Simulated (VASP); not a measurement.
# Fe (P6_3/mmc) in VASP: further runs, part 2 of 2

VASP 6.6.1.

### Step 3. Electric field gradients, PBE (zz strain of -2 %)

INCAR reads:

```
ALGO     = Normal         # electronic algorithm
EDIFF    = 1E-8           # SCF threshold, eV
ENCUT    = 520            # plane-wave cutoff, eV
GGA      = PE             # functional
GGA_COMPAT= F            
ISIF     = 2              # what is computed and relaxed
ISMEAR   = -1             # smearing method
LASPH    = T              # aspherical terms in the spheres
LCHARG   = F              # write CHGCAR
LEFG     = T            
LREAL    = F              # projectors in reciprocal space
LWAVE    = F              # write WAVECAR
NBANDS   = 15             # bands
NELM     = 120            # most SCF steps
PREC     = Accurate       # precision mode
SIGMA    = 0.08           # smearing width, eV
```

KPOINTS reads:

```
k-points
0
Gamma
  17 17 10
```

POSCAR reads:

```
Fe
1.0
    2.4341575853      0.0000000000      0.0000000000
   -1.2170787927      2.1080423057      0.0000000000
    0.0000000000      0.0000000000      3.7650957806
Fe
2
Direct
    0.3333333333      0.6666666667      0.2500000000
    0.6666666667      0.3333333333      0.7500000000
```

Potentials or basis: VASP PAW PBE potentials, release 64 (Fe).

On the command line:

```
$ cat potpaw_PBE.64/Fe/POTCAR > POTCAR
$ mpirun -np 1 vasp_std > vasp.out
```

OUTCAR:

```text
EDIFF = 1E-8
   ENCUT = 520
   GGA = PE
   ISIF = 2
   ISMEAR = -1
   LASPH = T
   LREAL = F
   NELM = 120
   PREC = Accurate

 ion  position               nearest neighbor table
   1  0.333  0.667  0.250-   2 2.35   2 2.35   2 2.35   2 2.35   2 2.35   2 2.35
   2  0.667  0.333  0.750-   1 2.35   1 2.35   1 2.35   1 2.35   1 2.35   1 2.35

  LATTYP: Found a hexagonal cell.
 ALAT       =     2.4341575853
 C/A-ratio  =     1.5467756908

  Lattice vectors:

 A1 = (   2.4341575853,   0.0000000000,   0.0000000000)
 A2 = (  -1.2170787927,   2.1080423057,   0.0000000000)
 A3 = (   0.0000000000,   0.0000000000,   3.7650957806)

Analysis of symmetry for initial positions (statically):
=====================================================================
 Subroutine PRICEL returns:
 Original cell was already a primitive cell.

 Routine SETGRP: Setting up the symmetry group for a
 hexagonal supercell.

 Subroutine GETGRP returns: Found 24 space group operations
 (whereof 12 operations were pure point group operations)
 out of a pool of 24 trial point group operations.

The static configuration has the point symmetry D_3d.
 The point group associated with its full space group is D_6h.

Analysis of symmetry for dynamics (positions and initial velocities):
=====================================================================
 Subroutine PRICEL returns:
 Original cell was already a primitive cell.

 Routine SETGRP: Setting up the symmetry group for a
 hexagonal supercell.

 Subroutine GETGRP returns: Found 24 space group operations
 (whereof 12 operations were pure point group operations)
 out of a pool of 24 trial point group operations.

The dynamic configuration has the point symmetry D_3d.
 The point group associated with its full space group is D_6h.

 Subroutine INISYM returns: Found 24 space group operations
 (whereof 12 operations are pure point group operations),
 and found     1 'primitive' translations

----------------------------------------------------------------------------------------

                                     Primitive cell

  volume of cell :      19.3199

  direct lattice vectors                    reciprocal lattice vectors
     2.434157585  0.000000000  0.000000000     0.410819746  0.237186891  0.000000000
    -1.217078793  2.108042306  0.000000000     0.000000000  0.474373781  0.000000000
     0.000000000  0.000000000  3.765095781     0.000000000  0.000000000  0.265597493

  length of vectors
     2.434157585  2.434157585  3.765095781     0.474373781  0.474373781  0.265597493

  position of ions in fractional coordinates (direct lattice)
     0.333333333  0.666666667  0.250000000
     0.666666667  0.333333333  0.750000000

  ion indices of the primitive-cell ions
   primitive index   ion index
                 1           1
                 2           2

----------------------------------------------------------------------------------------

 KPOINTS: k-points

Automatic generation of k-mesh.
 Grid dimensions read from file:
 generate k-points for:   17   17   10
[... 84 lines left out ...]
     AMIX_MAG =   1.60;   BMIX_MAG =  1.00
  volume/ion in A,a.u.               =       9.66        65.19
  Fermi-wavevector in a.u.,A,eV,Ry     =   1.537376  2.905220 32.157716  2.363525
  Thomas-Fermi vector in A             =   2.643894
   LORBIT       =      0    0 simple, 1 ext, 2 COOP (PROOUT), +10 PAW based schemes
   GGA     = PE    functional components
   LHFCALC =     F    Hartree Fock is set to
   AEXX    =    0.0000 exact exchange contribution
   IVDW    =     0    specifies the selected vdW correction
   LEPSILON=     F    determine dielectric tensor
   LRPA    =     F    only Hartree local field effects (RPA)
 non-spin polarized calculation
  energy-cutoff  :      520.00
  volume of cell :       19.32
 maximum number of plane-waves:       537
 NGX is ok and might be reduce to    18
   NGX =  9   NGY =  9   NGZ = 15

 number of electron      16.0000009 magnetization

 Free energy of the ion-electron system (eV)
  ---------------------------------------------------
  ext. energy  EPLUGINS =         0.00000000
  ---------------------------------------------------
  free energy    TOTEN  =       -16.26993253 eV

  energy without entropy =      -16.21846421  energy(sigma->0) =      -16.24419837

 E-fermi :   7.5395     XC(G=0): -14.1058

 val. band max:        7.5338455483   @ k =   0.4706   0.0588   0.5000
 cond. band min:       7.5395898229   @ k =   0.3529   0.2353   0.3000
 fundamental gap:      0.0057442746
 Fermi energy:         7.5395495608

 k-point     1 :       0.0000    0.0000    0.0000
  band No.  band energies     occupation
      1      -1.6928      2.00000
      2       2.2687      2.00000
      3       5.7281      2.00000
      4       5.7281      2.00000
      5       6.0387      2.00000
      6       6.2734      2.00000
      7       6.2734      2.00000
      8       6.5099      1.99999
      9       6.5099      1.99999
     10       8.3052      0.00014
     11       8.3052      0.00014
     12       8.4003      0.00004
     13      17.1921      0.00000
     14      29.5691      0.00000
[... 401 lines left out ...]
      2       3.5512      2.00000
      3       3.9842      2.00000
      4       4.1191      2.00000
      5       5.4477      2.00000
      6       5.9915      2.00000
      7       6.3225      2.00000
      8       7.1287      1.98830
      9       7.6048      0.61335
     10       8.1849      0.00063
     11       8.5873      0.00000
     12      15.4148      0.00000
     13      17.5158      0.00000
     14      21.2441      0.00000
     15      22.1213      0.00000

 [... further k-points ...]

------------------------ aborting loop because EDIFF is reached ----------------------------------------

  FORCE on cell =-STRESS in cart. coord.  units (eV):
  Direction    XX          YY          ZZ          XY          YZ          ZX
  --------------------------------------------------------------------------------------
  -------------------------------------------------------------------------------------
  Total        1.6402707      1.6402707      3.0593962     -0.0000000      0.0000000      0.0000000
  in kB      136.0260468    136.0260468    253.7127333     -0.0000000      0.0000000      0.0000000
  external PRESSURE =     175.2549423 kB  Pullay stress =       0.0000000 kB

 VOLUME and BASIS-vectors are now :
 -----------------------------------------------------------------------------
  energy-cutoff  :      520.00
  volume of cell :       19.32
      direct lattice vectors                 reciprocal lattice vectors
     2.434157585  0.000000000  0.000000000     0.410819746  0.237186891  0.000000000
    -1.217078793  2.108042306  0.000000000     0.000000000  0.474373781  0.000000000
     0.000000000  0.000000000  3.765095781     0.000000000  0.000000000  0.265597493

 POSITION                                       TOTAL-FORCE (eV/Angst)
 -----------------------------------------------------------------------------------
     -0.00000      1.40536      0.94127        -0.000000      0.000000      0.000000
      1.21708      0.70268      2.82382         0.000000     -0.000000      0.000000
 -----------------------------------------------------------------------------------
    total drift:                                0.000000     -0.000000     -0.000000

  FREE ENERGIE OF THE ION-ELECTRON SYSTEM (eV)
  ---------------------------------------------------
  free  energy   TOTEN  =       -16.2699325345 eV

  energy  without entropy=      -16.2184642149  energy(sigma->0) =      -16.24419837

 Electric field gradients (V/A^2)
---------------------------------------------------------------------
 ion       V_xx      V_yy      V_zz      V_xy      V_xz      V_yz
---------------------------------------------------------------------
   1       6.557     6.557   -13.114     0.000     0.000    -0.000
   2       6.557     6.557   -13.114     0.000    -0.000     0.000
---------------------------------------------------------------------

 Electric field gradients after diagonalization (V/A^2)
 (convention: |V_zz| > |V_xx| > |V_yy|)
----------------------------------------------------------------------
 ion       V_xx      V_yy      V_zz     asymmetry (V_yy - V_xx)/ V_zz
----------------------------------------------------------------------
   1       6.557     6.557   -13.114       0.000
   2       6.557     6.557   -13.114       0.000
----------------------------------------------------------------------

           NMR quadrupolar parameters

 Cq : quadrupolar parameter    Cq=e*Q*V_zz/h
 eta: asymmetry parameters     (V_yy - V_xx)/ V_zz
 Q  : nuclear electric quadrupole moment in mb (millibarn)
----------------------------------------------------------------------
 ion       Cq(MHz)       eta       Q (mb)
----------------------------------------------------------------------
   1      -0.032       0.000       1.000
   2      -0.032       0.000       1.000
----------------------------------------------------------------------
```

Wall time 30 s (1 thread of AMD EPYC 9R45 (Zen 5), shared host); peak memory 0.13 GiB.

What came out:

```yaml
Free_energy: -16.2699 eV
Pressure: 17.5 GPa
Band_gap_on_the_k_mesh: zero (bands 8 and 9 overlap by 1.92 eV)
Largest_electric_field_gradient_by_atom: Fe -13.1 V/Å²
```

Stress tensor (GPa, compression positive):
```
13.60  0.00  0.00
 0.00 13.60  0.00
 0.00  0.00 25.37
```

Electric field gradients, principal values (V/Å²):
```tsv
atom	least	middle	greatest (by size)
1 Fe	6.557	6.557	-13.114
2 Fe	6.557	6.557	-13.114
```

Caveat: the cell differs from its parent crystal (zz strain of -2 %); the cell stands under pressure; without QUAD_EFG the Cq values of the log hold for a quadrupole moment of 1 mb, not for the nuclei; the run has no spin polarisation.
